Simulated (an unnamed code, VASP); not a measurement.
## CuSbSe4: VASP beside the unnamed code

```
Cu Sb Se
1.0
     3.82170    0.00000    0.00000
    -1.91085    3.30969    0.00000
     0.00000    0.00000   10.95254
Cu Sb Se
1 1 4
Direct
  0.66667 0.33333 0.50000
  0.66667 0.33333 0.00000
  0.33333 0.66667 0.61544
  0.00000 0.00000 0.83054
  0.00000 0.00000 0.16946
  0.33333 0.66667 0.38456
```

Change from the starting cell: species swapped into the TaWSe4 type (P-6m2, No. 187).

Alike in both runs: functional PBE; k mesh 12 × 12 × 4; occupations gaussian, width 0.1 eV; no spin polarisation.

The unnamed code relaxed the structure, and its values are those at the end. VASP's run is a single point on that final structure, the one shown.

|  | VASP | unnamed code |
| --- | --- | --- |
| version | VASP 6.6.1 | unnamed code |
| potentials or method | VASP PAW PBE potentials, release 64 (Cu, Sb, Se) | scalar-relativistic, plane waves, PAW |
| plane-wave cutoff (eV) | 520 | 420 |
| valence electrons in the cell | 40 | 98 |

The unnamed code gave:

| Quantity | Value |
| --- | --- |
| gap on the k mesh at the Fermi level (eV) | none |
| pressure (GPa) | 0.0 |
| rms of the force components (eV/Å) | 0.002 |

**Question.** What did VASP give for the same quantities?

**Answer.** gap on the k mesh at the Fermi level (eV): none; pressure (GPa): -0.2; rms of the force components (eV/Å): 0.007.

A gap of «none» marks a metal or a gap that the smearing closes. With one functional, cell and mesh, what is left measures potentials, basis and numerics. VASP's potentials hold 40 valence electrons a cell and the unnamed code's 98, so a difference there can come from the potentials and not from the codes.

Spin-orbit coupling is off throughout.

Cost of the runs:

- unnamed code: 272 s of wall time on 1 thread of an Arm Neoverse V1, started by `dft run input.yaml --threads 1 --pin off --max-ram 2560MiB --backend cpu --events-out ev --progress --plain --runs-dir out`.

Each run was timed once on a host shared with other jobs, which can slow it. The unnamed code's time covers its whole relaxation, of 5 steps. The unnamed code was a development build. These times show the scale of the cost.
